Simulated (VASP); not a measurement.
Runs of VASP 6.6.1 on PbO. The structure is that of space group Pm-3m (No. 221), or close to it. The cells are those of the table. 

```tsv
task	level	cell	cutoff (eV)	gap on the mesh (eV)	pressure (GPa)	relaxed volume (Å³/atom)
relaxation of cell and atoms	PBEsol	relaxed from a = 2.636 Å, 2 atoms	600	0.43	0.0	(a)
single point	r2SCAN+rVV10	a = 3.164 Å, 2 atoms	660	0.42	(b)	-
relaxation of cell and atoms	r2SCAN+rVV10	relaxed from a = 3.159 Å, 2 atoms	660	0.42	0.0	15.89
single point	PBEsol	a = 3.159 Å, 2 atoms	600	0.42	-0.1	-
```

Alike in all rows: potentials or basis VASP PAW PBE potentials, release 64 (Pb_d, O); no spin polarisation; k mesh 8 × 8 × 8; smearing fermi-dirac 0.03 eV.

Q: Fill in the values left out.

A: (a) 15.50; (b) 0.4.

Caveats: the structure was generated, so it needn't be the stable form of PbO; the PAW data sets were made with another functional, which shifts forces and pressure a little; spin-orbit coupling is left out, which moves the levels of the heavy elements; the volume moved by over 15 % at a fixed basis, so the end points are rough (at least some runs).

A k mesh can miss the band edges, and the runs leave out spin-orbit coupling on Pb.

Timing: 4 timed runs behind this (inputs of 2 atoms) took 19 s to 2.6 min of wall time each, on one MPI rank of Intel Xeon (Emerald Rapids) or Intel Xeon 8481C. For example: PBEsol single point, 19 s; PBEsol cell relaxation, 63 s. Launch command: `mpirun -np 1 vasp_std > vasp.out`. This isn't a like-for-like benchmark. The hosts were shared, so the times are rough.
